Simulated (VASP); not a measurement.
Input of a VASP 6.6.1 run:

Contents of INCAR:

```
SYSTEM = BaZrO3
PREC     = Accurate       ! precision mode
ENCUT    = 600            ! plane-wave cutoff, eV
EDIFF    = 1E-6           ! SCF threshold, eV
ISMEAR   = 0              ! smearing method
SIGMA    = 0.02           ! smearing width, eV
LREAL    = .FALSE.        ! projectors in reciprocal space
LASPH    = .TRUE.         ! aspherical terms in the spheres
NELM     = 120            ! most SCF steps
ALGO     = Normal         ! electronic algorithm
ISIF     = 2              ! what is computed and relaxed
LWAVE    = .FALSE.        ! write WAVECAR
LCHARG   = .FALSE.        ! write CHGCAR
GGA      = CA             ! functional
NBANDS   = 28             ! bands
GGA_COMPAT= .FALSE.
```

Contents of KPOINTS:

```
regular mesh
0
G
  6 6 6
  0 0 0
```

The input POSCAR:

```
BaZrO3
1.0
    4.1475222360      0.0000000000      0.0000000000
    0.0000000000      4.1475222360      0.0000000000
    0.0000000000      0.0000000000      4.1475222360
Ba O Zr
1 3 1
Direct
    0.0000000000      0.0000000000      0.0000000000
    0.5000000000      0.5000000000      0.0000000000
    0.0000000000      0.5000000000      0.5000000000
    0.5000000000      0.0000000000      0.5000000000
    0.5000000000      0.5000000000      0.5000000000
```

Potentials or basis: VASP PAW LDA potentials, release 64 (Ba_sv, O, Zr_sv).

Launch:

```console
$ cat potpaw_LDA.64/Ba_sv/POTCAR potpaw_LDA.64/O/POTCAR potpaw_LDA.64/Zr_sv/POTCAR > POTCAR
$ mpirun -np 1 vasp_std > vasp.out
```

(1) What does it give for the band gap on the k mesh?

(2) Predict the pressure.

Results:

(1) 3.13 eV (least direct gap 3.31 eV).

(2) 1.3 GPa.

Caveat: spin-orbit coupling is left out, which moves the levels of the heavy elements.

Cost: the LDA single point behind this (5 atoms in its input) took 27 s (wall time) on one MPI rank of Intel Xeon 8481C. The host was shared, so the time is rough.
